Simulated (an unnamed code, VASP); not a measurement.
## AlGa3Sb4: VASP beside the unnamed code

Contents of INCAR:

```
PREC = Accurate
ENCUT = 600
EDIFF = 1E-6
ISMEAR = 0
SIGMA = 0.1
LREAL = False
LASPH = True
NELM = 80
ALGO = Normal
ISIF = 3
LWAVE = False
LCHARG = False
GGA = PE
IBRION = 2
NSW = 100
EDIFFG = -0.05
```

KPOINTS

```
regular mesh
0
Gamma
  4 4 4
```

The input POSCAR:

```
AlGa3Sb4
1.0
    5.7337330051      0.0000000000      0.0000000000
    0.0000000000      5.7337330051      0.0000000000
    0.0000000000      0.0000000000      5.7337330051
Al Ga Sb
1 3 4
Direct
    0.0000000000      0.0000000000      0.0000000000
    0.5000000000      0.5000000000      0.0000000000
    0.5000000000      0.0000000000      0.5000000000
    0.0000000000      0.5000000000      0.5000000000
    0.7557144200      0.7557144200      0.2442855800
    0.7557144200      0.2442855800      0.7557144200
    0.2442855800      0.7557144200      0.7557144200
    0.2442855800      0.2442855800      0.2442855800
```

Input for the unnamed code:

```yaml
crystal:
  lattice:
    - [5.7337330051, 0.0, 0.0]
    - [0.0, 5.7337330051, 0.0]
    - [0.0, 0.0, 5.7337330051]
  atoms:
    - { symbol: Al, position: [0.0, 0.0, 0.0] }
    - { symbol: Ga, position: [0.5, 0.5, 0.0] }
    - { symbol: Ga, position: [0.5, 0.0, 0.5] }
    - { symbol: Ga, position: [0.0, 0.5, 0.5] }
    - { symbol: Sb, position: [0.75571442, 0.75571442, 0.24428558] }
    - { symbol: Sb, position: [0.75571442, 0.24428558, 0.75571442] }
    - { symbol: Sb, position: [0.24428558, 0.75571442, 0.75571442] }
    - { symbol: Sb, position: [0.24428558, 0.24428558, 0.24428558] }
basis:
  ecutwfc: 420
kpoints:
  mp_grid: { grid: [4, 4, 4] }
hamiltonian:
  xc: pbe
scf:
  occupations: { method: gaussian, width: 0.1 }
output:
  forces: true
  stress: true
  eigenvalues: true
relax:
  adjacent_minimum: "off"
  f_tol: 0.05
  max_steps: 80
  cell: { stress_tol: 0.5 }
```

Alike in both runs: task relaxation of cell and atoms; functional PBE; k mesh 4 × 4 × 4; occupations gaussian, width 0.1 eV; no spin polarisation.

|  | VASP | unnamed code |
| --- | --- | --- |
| version | VASP 6.6.1 | unnamed code |
| potentials or method | VASP PAW PBE potentials, release 64 (Al, Ga_d, Sb), cutoff 600 eV | scalar-relativistic, plane waves, PAW |
| valence electrons in the cell | 62 | 102 |

|  | VASP | unnamed code | unnamed code less VASP |
| --- | --- | --- | --- |
| relaxed volume (Å³/atom) | 30.19 | 29.78 | -0.414 |
| relaxed cell length with the largest relative difference (Å) | 6.228 | 6.199 | -0.0286 |

VASP's potentials hold 62 valence electrons a cell and the unnamed code's 102, so a difference there can come from the potentials and not from the codes.

Neither program's run includes spin-orbit coupling. Noted on VASP's run: the volume moved by over 15 %.

How long it took:

- unnamed code: 13 s of wall time on 4 threads of a virtual AMD Turin (Zen 5), started by `dft run input.yaml --threads 4 --pin off --max-ram 12288MiB --backend cpu --events-out ev --progress --plain --runs-dir out`.

Each run was timed once on a shared host, so it is rough. The unnamed code's time covers its whole relaxation, of 5 steps. The unnamed code was a development build.
